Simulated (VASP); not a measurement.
Here is a VASP 6.6.1 calculation.

File INCAR:

```
PREC     = Accurate       # precision mode
ENCUT    = 600            # plane-wave cutoff, eV
EDIFF    = 1E-6           # SCF threshold, eV
ISMEAR   = -1             # smearing method
SIGMA    = 0.02           # smearing width, eV
LREAL    = F              # projectors in reciprocal space
LASPH    = T              # aspherical terms in the spheres
NELM     = 120            # most SCF steps
ALGO     = Normal         # electronic algorithm
ISIF     = 2              # what is computed and relaxed
LWAVE    = F              # write WAVECAR
LCHARG   = F              # write CHGCAR
GGA      = PE             # functional
NBANDS   = 18             # bands
GGA_COMPAT= F
```

KPOINTS

```
regular mesh
0
Gamma
  6 6 6
```

Contents of POSCAR:

```
HfO2
1.0
    0.0000000000      2.5575000000      2.5575000000
    2.5575000000      0.0000000000      2.5575000000
    2.5575000000      2.5575000000      0.0000000000
Hf O
1 2
Direct
    0.0000000000      0.0000000000      0.0000000000
    0.2500000000      0.2500000000      0.2500000000
    0.7500000000      0.7500000000      0.7500000000
```

Potentials or basis: VASP PAW PBE potentials, release 64 (Hf_pv, O).

Run with:

```sh
$ cat potpaw_PBE.64/Hf_pv/POTCAR potpaw_PBE.64/O/POTCAR > POTCAR
$ mpirun -np 1 vasp_std > vasp.out
```

Estimate the band gap on the k mesh.

3.73 eV.

Predict the pressure.

-6.2 GPa.

Caveat: the cell stands under tension; spin-orbit coupling is left out, which moves the levels of the heavy elements. A k mesh can miss the band edges.

Timing: the PBE single point behind this (3 atoms in its input) needed 18 s on one MPI rank of Intel Xeon 8481C. The host was shared, so the time is rough.
